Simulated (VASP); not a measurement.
Here is a VASP 6.6.1 calculation.

Contents of INCAR:

```
PREC = Accurate ; ENCUT = 520
EDIFF = 1E-7 ; ISMEAR = 0
SIGMA = 0.01 ; LREAL = False
LASPH = True ; NELM = 80
ALGO = Normal ; ISIF = 2
LWAVE = False ; LCHARG = True
LDIPOL = True ; IDIPOL = 3
DIPOL = 0.5 0.5 0.306 ; GGA = CA
LELF = True ; LVHAR = True
LVACPOTAV = True ; NBANDS = 20
```

Contents of KPOINTS:

```
regular mesh
0
Gamma
  12 12 1
```

The input POSCAR:

```
PbSO
1.0
    3.6008601086      0.0000000000      0.0000000000
   -1.8004300543      3.1184363295      0.0000000000
    0.0000000000      0.0000000000     29.3658943288
Pb O S
1 1 1
Direct
    0.0000000000      0.0000000000      0.3136998290
    0.3333333333      0.6666666667      0.3459465917
    0.6666666667      0.3333333333      0.2597875219
```

Potentials or basis: VASP PAW LDA potentials, release 64 (Pb_d, O, S).

Command:

```sh
$ cat potpaw_LDA.64/Pb_d/POTCAR potpaw_LDA.64/O/POTCAR potpaw_LDA.64/S/POTCAR > POTCAR
$ mpirun -np 1 vasp_std > vasp.out
```

Problem. Estimate the band gap on the k mesh.

Solution. 0.15 eV.

Problem. Predict the ionisation potential of the upper face.

Solution. 6.88 eV.

Problem. Predict the largest force.

Solution. 0.217 eV/Å.

Forces on the atoms (eV/Å):
```
Pb   0.000  0.000 -0.044
O    0.000  0.000 -0.172
S    0.000  0.000  0.217
```

Caveat: spin-orbit coupling is left out, which moves the levels of the heavy elements.

The LDA single point behind this (3 atoms in its input) took 4.7 min of wall time on one MPI rank of AMD EPYC 7R43 (Zen 3). The host was shared with other jobs, which can slow a run.
